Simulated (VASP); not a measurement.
Tl:

```
CELL_PARAMETERS angstrom
3.45600 0.00000 0.00000
-1.72800 2.99298 0.00000
0.00000 0.00000 5.52500
ATOMIC_POSITIONS crystal
Tl 0.33333 0.66667 0.25000
Tl 0.66667 0.33333 0.75000
```

| Item | Value |
| --- | --- |
| Program | VASP 6.6.1 |
| Task | relaxation of cell and atoms |
| Functional | PBEsol |
| Potentials or basis | VASP PAW PBE potentials, release 64 (Tl_d) |
| Cutoff | 500 eV |
| k mesh | 6 × 6 × 3 |
| Occupations | fermi-dirac, width 0.1 eV |
| Spin | no spin polarisation |

At the start: pressure -0.1 GPa; volume 28.57 Å³/atom.

Problem. Where does the relaxation end?

Solution. Over 5 steps the energy falls by 4.4 meV/atom and the volume is 28.61 Å³/atom (+0.1 %); space group P6_3/mmc (No. 194, to 0.1 Å) before and after.

The path:
| step | energy change (eV) | largest force (eV/Å) | pressure (GPa) | volume (Å³) |
| --- | --- | --- | --- | --- |
| 1 | 0.0000 | 0.0000 | -0.07 | 57.15 |
| 2 | -0.0068 | 0.0000 | 0.04 | 57.05 |
| 3 | -0.0087 | 0.0000 | 0.16 | 56.95 |
| 4 | -0.0087 | 0.0000 | 0.17 | 56.94 |
| 5 | -0.0089 | 0.0000 | -0.01 | 57.23 |

Final structure:
```yaml
crystal:
  lattice:
    - [3.49872, 0.00000, 0.00000]
    - [-1.74936, 3.02998, 0.00000]
    - [0.00000, 0.00000, 5.39838]
  atoms:
    - { symbol: Tl, position: [0.33333, 0.66667, 0.25000] }
    - { symbol: Tl, position: [0.66667, 0.33333, 0.75000] }
```

Caveat: the k points lie up to 0.39 Å⁻¹ apart in the final cell, too coarse for converged energies and pressures of a metal; the PAW data sets were made with another functional, which shifts forces and pressure a little.

Run time: the PBEsol cell relaxation behind this (2 atoms in its input) took 45 s of wall time on one MPI rank of Intel Xeon 8481C. Command: `mpirun -np 1 vasp_std > vasp.out`. The host was shared with other jobs.
